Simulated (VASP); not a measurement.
Input of a VASP 6.6.1 run:

The input INCAR:

```
SYSTEM = ErH2
PREC = Accurate ; ENCUT = 600
EDIFF = 1E-6 ; ISMEAR = 1
SIGMA = 0.1 ; LREAL = .False.
LASPH = .True. ; NELM = 200
ALGO = Normal ; ISIF = 2
LWAVE = .False. ; LCHARG = .False.
ISPIN = 2 ; MAGMOM = 3 0 0
LORBIT = 11 ; LMAXMIX = 6
GGA = PS ; NBANDS = 23
GGA_COMPAT = .False.
```

Contents of KPOINTS:

```
regular mesh
0
Gamma
  5 5 5
  0 0 0
```

File POSCAR:

```
ErH2
1.0
    0.0000000000      2.5615000000      2.5615000000
    2.5615000000      0.0000000000      2.5615000000
    2.5615000000      2.5615000000      0.0000000000
Er H
1 2
Direct
    0.0000000000      0.0000000000      0.0000000000
    0.2500000000      0.2500000000      0.2500000000
    0.7500000000      0.7500000000      0.7500000000
```

Potentials or basis: VASP PAW PBE potentials, release 64 (Er, H).

Run with:

```console
$ cat potpaw_PBE.64/Er/POTCAR potpaw_PBE.64/H/POTCAR > POTCAR
$ mpirun -np 1 vasp_std > vasp.out
```

Predict the site moments.

Er +2.52; H -0.00 μB.

What does it give for the pressure?

1.2 GPa.

Predict the net moment.

2.49 μB per cell.

Caveat: the k points lie up to 0.42 Å⁻¹ apart; the magnetic or orbital state may not be the lowest; the PAW data sets were made with another functional, which shifts forces and pressure a little. The state reached can hang on the start; a lower one may exist.

The PBEsol single point behind this (3 atoms in its input) needed 96 s of wall time on one MPI rank of AMD EPYC (Zen 3). The host was shared with other jobs, which can slow a run.
